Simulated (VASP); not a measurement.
# Al3Si2F (R3m) in VASP: relaxation of cell and atoms with PBE

Aim: the relaxation of cell and atoms of Al3Si2F with PBE.

Everything below comes from runs of VASP 6.6.1. Logs are shortened: lines on timing, memory, paths and dates and some standing lists are left out, and cuts for length are marked.

## Step 1: The cell of the first run

It takes space group R3m (No. 160, trigonal). The conventional cell has a = 5.139 Å, b = 5.139 Å, c = 13.012 Å, α = 90.00°, β = 90.00°, γ = 120.00°. Within 2.3 Å of Al (site symmetry m) lie 1 F at 1.69 Å and 2 Al at 2.25 Å. Si (site symmetry 3m) has 1 Si at 2.48 Å and 3 Al at 2.64 Å and 3 F at 3.20 Å within 3.3 Å. Si (site symmetry 3m) has 1 Si at 2.48 Å and 6 Al at 2.58 Å and 4 F at 3.06 to 3.23 Å within 3.3 Å. Within 2.3 Å of F (site symmetry 3m) lie 3 Al at 1.69 Å.

The cell was generated, and may not be a known phase.

## Step 2: Relaxation of cell and atoms, PBE

INCAR reads:

```
PREC = Accurate ; ENCUT = 600
EDIFF = 1E-7 ; ISMEAR = 0
SIGMA = 0.15 ; LREAL = F
LASPH = T ; NELM = 120
ALGO = Normal ; ISIF = 3
LWAVE = F ; LCHARG = F
GGA = PE ; IBRION = 2
NSW = 36 ; EDIFFG = -0.08
GGA_COMPAT = F ; NELMIN = 4
```

KPOINTS reads:

```
regular mesh
0
Gamma
  3 3 3
```

POSCAR reads:

```
Al3Si2F
1.0
    2.5694213300      1.4834561000      4.3373882300
   -2.5694213300      1.4834561000      4.3373882300
    0.0000000000     -2.9669121900      4.3373882300
Al Si F
3 2 1
Direct
    0.5819428800      0.0202151400      0.5819428800
    0.5819428800      0.5819428800      0.0202151400
    0.0202151400      0.5819428800      0.5819428800
    0.2371336100      0.2371336100      0.2371336100
    0.0466844000      0.0466844000      0.0466844000
    0.8113940900      0.8113940900      0.8113940900
```

Potentials or basis: VASP PAW PBE potentials, release 64 (Al, Si, F).

Launch:

```bash
$ cat potpaw_PBE.64/Al/POTCAR potpaw_PBE.64/Si/POTCAR potpaw_PBE.64/F/POTCAR > POTCAR
$ mpirun -np 1 vasp_std > vasp.out
```

OUTCAR:

```text
PREC = Accurate
   ENCUT = 600
   EDIFF = 1E-7
   ISMEAR = 0
   LREAL = F
   LASPH = T
   NELM = 120
   ISIF = 3
   GGA = PE
   IBRION = 2
   NSW = 36
   EDIFFG = -0.08
   NELMIN = 4

 ion  position               nearest neighbor table
   1  0.582  0.020  0.582-   6 1.69   3 2.25   2 2.25   5 2.58   5 2.58   4 2.64   3 2.89   2 2.89

   2  0.582  0.582  0.020-   6 1.69   3 2.25   1 2.25   5 2.58   5 2.58   4 2.64   3 2.89   1 2.89

   3  0.020  0.582  0.582-   6 1.69   1 2.25   2 2.25   5 2.58   5 2.58   4 2.64   1 2.89   2 2.89

   4  0.237  0.237  0.237-   5 2.48   3 2.64   1 2.64   2 2.64
   5  0.047  0.047  0.047-   4 2.48   2 2.58   2 2.58   3 2.58   1 2.58   3 2.58   1 2.58
   6  0.811  0.811  0.811-   1 1.69   3 1.69   2 1.69

  LATTYP: Found a trigonal (rhomboedric) cell.
 ALAT       =     5.2550456353
 COS(alpha) =     0.5218681633

  Lattice vectors:

 A1 = (   2.5694213300,   1.4834561000,   4.3373882300)
 A2 = (  -2.5694213300,   1.4834561000,   4.3373882300)
 A3 = (   0.0000000000,  -2.9669121900,   4.3373882300)

Analysis of symmetry for initial positions (statically):
=====================================================================
 Subroutine PRICEL returns:
 Original cell was already a primitive cell.

 Routine SETGRP: Setting up the symmetry group for a
 trigonal (rhombohedral) supercell.

 Subroutine GETGRP returns: Found  6 space group operations
 (whereof  6 operations were pure point group operations)
 out of a pool of 12 trial point group operations.

The static configuration has the point symmetry C_3v.

Analysis of symmetry for dynamics (positions and initial velocities):
=====================================================================
 Subroutine PRICEL returns:
 Original cell was already a primitive cell.

 Routine SETGRP: Setting up the symmetry group for a
 trigonal (rhombohedral) supercell.

 Subroutine GETGRP returns: Found  6 space group operations
 (whereof  6 operations were pure point group operations)
 out of a pool of 12 trial point group operations.

The dynamic configuration has the point symmetry C_3v.

 Subroutine INISYM returns: Found  6 space group operations
 (whereof  6 operations are pure point group operations),
 and found     1 'primitive' translations

----------------------------------------------------------------------------------------

                                     Primitive cell

  volume of cell :      99.1950

[... 95 lines left out ...]
   IMIX   =      4    mixing-type and parameters
     AMIX     =   0.40;   BMIX     =  1.00
     AMIX_MAG =   1.60;   BMIX_MAG =  1.00
  volume/ion in A,a.u.               =      16.53       111.57
  Fermi-wavevector in a.u.,A,eV,Ry     =   1.020114  1.927736 14.158667  1.040633
  Thomas-Fermi vector in A             =   2.153666
   LORBIT       =      0    0 simple, 1 ext, 2 COOP (PROOUT), +10 PAW based schemes
   GGA     = PE    functional components
   LHFCALC =     F    Hartree Fock is set to
   AEXX    =    0.0000 exact exchange contribution
   IVDW    =     0    specifies the selected vdW correction
   LEPSILON=     F    determine dielectric tensor
   LRPA    =     F    only Hartree local field effects (RPA)
 conjugate gradient relaxation of ions
 non-spin polarized calculation
 Gauss-broadening in eV      SIGMA  =   0.15
  energy-cutoff  :      600.00
  volume of cell :       99.19
 maximum number of plane-waves:      3326
 NGX is ok and might be reduce to    42

--------------------------------------- Ionic step        1  -------------------------------------------

 number of electron      24.0000004 magnetization

 Free energy of the ion-electron system (eV)
  ---------------------------------------------------
  ext. energy  EPLUGINS =         0.00000000
  ---------------------------------------------------
  free energy    TOTEN  =       -20.20700006 eV

  energy without entropy =      -20.13211417  energy(sigma->0) =      -20.16955711

------------------------ aborting loop because EDIFF is reached ----------------------------------------

  FORCE on cell =-STRESS in cart. coord.  units (eV):
  Direction    XX          YY          ZZ          XY          YZ          ZX
  --------------------------------------------------------------------------------------
  -------------------------------------------------------------------------------------
  Total       16.8605681     16.8605681      8.4884209      0.0000000      0.0000000      0.0000000
  in kB      272.3285769    272.3285769    137.1033026      0.0000000      0.0000001      0.0000000
  external PRESSURE =     227.2534855 kB  Pullay stress =       0.0000000 kB
[... 27 lines left out ...]
--------------------------------------- Ionic step        2  -------------------------------------------

 number of electron      23.9999989 magnetization

 E-fermi :   3.2223     XC(G=0):  -8.5012

 val. band max:        3.2178793984   @ k =   0.3333   0.3333   0.3333
 cond. band min:       3.2340592331   @ k =  -0.3333   0.3333   0.0000
 fundamental gap:      0.0161798348
 Fermi energy:         3.2223020704

 k-point     1 :       0.0000    0.0000    0.0000
  band No.  band energies     occupation
      1     -18.8069      2.00000
      2      -6.5398      2.00000
      3      -2.6264      2.00000
      4      -1.4739      2.00000
      5      -0.8023      2.00000
      6      -0.8023      2.00000
[... 176 lines left out ...]
  FREE ENERGIE OF THE ION-ELECTRON SYSTEM (eV)
  ---------------------------------------------------
  free  energy   TOTEN  =       -24.0989853188 eV

  energy  without entropy=      -24.0385527472  energy(sigma->0) =      -24.06876903

[... ionic steps 4 to 22 ...]

--------------------------------------- Ionic step       23  -------------------------------------------

 number of electron      24.0000002 magnetization

------------------------ aborting loop because EDIFF is reached ----------------------------------------
[... 75 lines left out ...]
--------------------------------------- Ionic step       25  -------------------------------------------

 number of electron      23.9999998 magnetization

 Free energy of the ion-electron system (eV)
  ---------------------------------------------------
  ext. energy  EPLUGINS =         0.00000000
  ---------------------------------------------------
  free energy    TOTEN  =       -24.53118339 eV

  energy without entropy =      -24.46863782  energy(sigma->0) =      -24.49991061

 E-fermi :   4.1515     XC(G=0):  -8.7368

 val. band max:        4.1391430021   @ k =   0.3333   0.3333  -0.0000
 cond. band min:       4.1748734616   @ k =  -0.3333   0.3333   0.0000
 fundamental gap:      0.0357304595
 Fermi energy:         4.1515202138

 k-point     1 :       0.0000    0.0000    0.0000
  band No.  band energies     occupation
      1     -20.7624      2.00000
      2      -6.0577      2.00000
      3      -3.2015      2.00000
      4      -2.8058      2.00000
      5      -2.8058      2.00000
      6      -1.6651      2.00000
[... 136 lines left out ...]
  FREE ENERGIE OF THE ION-ELECTRON SYSTEM (eV)
  ---------------------------------------------------
  free  energy   TOTEN  =       -24.5311833910 eV

  energy  without entropy=      -24.4686378224  energy(sigma->0) =      -24.49991061

 reached required accuracy - stopping structural energy minimisation
```

CONTCAR:

```text
Al3Si2F
   1.00000000000000
     2.6823097627909487    1.5486322677259210    4.9572621082973853
    -2.6823097627909487    1.5486322677259210    4.9572621082973853
     0.0000000000000000   -3.0972645235001570    4.9572621077552945
  Al              Si              F
     3     2     1
Direct
     0.5446766379727570    0.0463145964148587    0.5446766379749863
     0.5446766379707462    0.5446766379707462    0.0463145964169922
     0.0463145964148587    0.5446766379727570    0.5446766379749863
     0.2462364382495297    0.2462364382495297    0.2462364382484601
     0.0890986385697903    0.0890986385697903    0.0890986385684744
     0.8083100508223128    0.8083100508223128    0.8083100508160952

  0.00000000E+00  0.00000000E+00  0.00000000E+00
  0.00000000E+00  0.00000000E+00  0.00000000E+00
  0.00000000E+00  0.00000000E+00  0.00000000E+00
  0.00000000E+00  0.00000000E+00  0.00000000E+00
  0.00000000E+00  0.00000000E+00  0.00000000E+00
  0.00000000E+00  0.00000000E+00  0.00000000E+00
```

It took 7.9 min on 1 thread of Intel Xeon (Emerald Rapids), shared host; peak memory 0.26 GiB.

What came out:

| Property | Result |
| --- | --- |
| Free energy | -24.5312 eV |
| Relaxed volume | 20.59 Å³/atom |
| Relaxed cell | a = 5.845 Å, b = 5.845 Å, c = 5.845 Å, α = 54.63°, β = 54.63°, γ = 54.63° |
| Space group after relaxing (to 0.1 Å) | R3m (No. 160) |
| Energy gained by relaxing | 720.7 meV/atom |
| Ionic steps | 25 |
| Pressure after relaxing | 0.1 GPa |
| Largest force after relaxing | 0.060 eV/Å |
| Band gap on the k mesh | zero (bands 12 and 13 overlap by 0.43 eV) |

Forces on the atoms (eV/Å):
```
Al   0.011 -0.006 -0.028
Al   0.000  0.013 -0.028
Al  -0.011 -0.006 -0.028
Si   0.000  0.000  0.060
Si   0.000  0.000  0.035
F    0.000  0.000 -0.011
```

Step by step:
| step | energy change (eV) | largest force (eV/Å) | pressure (GPa) | volume (Å³) |
| --- | --- | --- | --- | --- |
| 1 | 0.0000 | 9.0013 | 22.73 | 99.19 |
| 2 | -2.2710 | 2.5980 | -4.41 | 136.64 |
| 3 | -3.8920 | 1.1954 | -1.41 | 116.19 |
| 4 | -3.8967 | 1.1955 | -1.20 | 115.76 |
| 5 | -3.8995 | 1.1955 | -0.85 | 115.08 |
| 6 | -4.0041 | 0.8125 | -0.14 | 113.79 |
| 7 | -4.0329 | 0.2451 | 0.75 | 112.69 |
| 8 | -4.0331 | 0.3010 | 0.67 | 112.78 |
| 9 | -4.0514 | 0.2576 | 0.23 | 113.91 |
| 10 | -4.0807 | 0.3759 | -0.94 | 117.37 |
| 11 | -4.0951 | 0.3040 | -0.79 | 117.33 |
| 12 | -4.1322 | 0.3092 | -0.30 | 117.21 |
| 13 | -4.1746 | 0.5588 | 0.89 | 116.87 |
| 14 | -4.1765 | 0.6754 | 1.42 | 116.71 |
| 15 | -4.1855 | 0.6766 | 1.42 | 117.05 |
| 16 | -4.2069 | 0.6610 | 1.45 | 118.06 |
| 17 | -4.2088 | 0.5558 | 1.57 | 120.00 |
| 18 | -4.2163 | 0.6180 | 1.51 | 119.04 |
| 19 | -4.2388 | 0.4768 | 0.97 | 120.07 |
| 20 | -4.2667 | 0.4913 | -0.42 | 123.03 |
| 21 | -4.2768 | 0.4515 | -0.35 | 122.97 |
| 22 | -4.3002 | 0.3334 | -0.11 | 122.80 |
| 23 | -4.3185 | 0.1965 | 0.50 | 122.46 |
| 24 | -4.3239 | 0.1014 | -0.01 | 123.80 |
| 25 | -4.3242 | 0.0596 | 0.07 | 123.55 |

Final structure:
```cif
data_structure
_symmetry_space_group_name_H-M 'P 1'
_symmetry_Int_Tables_number 1
_cell_length_a 5.8453
_cell_length_b 5.8453
_cell_length_c 5.8453
_cell_angle_alpha 54.630
_cell_angle_beta 54.630
_cell_angle_gamma 54.630
_cell_volume 123.55
loop_
_atom_site_label
_atom_site_type_symbol
_atom_site_fract_x
_atom_site_fract_y
_atom_site_fract_z
_atom_site_occupancy
Al1 Al 0.54468 0.04631 0.54468 1
Al2 Al 0.54468 0.54468 0.04631 1
Al3 Al 0.04631 0.54468 0.54468 1
Si1 Si 0.24624 0.24624 0.24624 1
Si2 Si 0.08910 0.08910 0.08910 1
F1 F 0.80831 0.80831 0.80831 1
```

Caveat: the k points lie up to 0.47 Å⁻¹ apart in the final cell; the volume moved by over 15 % at a fixed basis, so the end points are rough; semilocal functionals underestimate gaps, and a narrow one can read as zero; the relaxation stopped at a loose force limit of 0.08 eV/Å, so its end isn't a converged minimum.

The gap in the log of VASP goes by the Fermi energy; the results here count the filled bands.